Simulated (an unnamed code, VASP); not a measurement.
# Ni: VASP beside the unnamed code

```
CELL_PARAMETERS angstrom
-1.21913 1.21913 1.85473
1.21913 -1.21913 1.85473
1.21913 1.21913 -1.85473
ATOMIC_POSITIONS crystal
Ni 0.00000 0.00000 0.00000
```

Alike in both runs: task single point; functional PBEsol; k mesh 10 × 10 × 10; occupations gaussian, width 0.1 eV; collinear spin.

|  | VASP | unnamed code |
| --- | --- | --- |
| version | VASP 6.6.1 | unnamed code |
| potentials or method | VASP PAW PBE potentials, release 64 (Ni) | scalar-relativistic, plane waves, PAW |
| plane-wave cutoff (eV) | 600 | 420 |
| valence electrons in the cell | 10 | 18 |

```csv
,VASP,unnamed code,unnamed code less VASP
gap on the k mesh at the Fermi level (eV),none,none,-
pressure (GPa),-11.2,-11.2,0.00
"traceless stress, the component that is largest in VASP (GPa)",-6.03,-6.35,-0.327
net moment per atom (μB),0.69,0.70,+0.008
size of the moment on the site where the two differ most (μB),0.70,0.74,+0.036
```

VASP's potentials were made for PBE, not for PBEsol. Site moments also hang on the region over which each program counts them. A gap of «none» marks a metal or a gap that the smearing closes. With one functional, cell and mesh, what is left measures potentials, basis and numerics. VASP's potentials hold 10 valence electrons a cell and the unnamed code's 18, so a difference there can come from the potentials and not from the codes.

The k mesh is coarse, so the values compare programs but aren't converged.
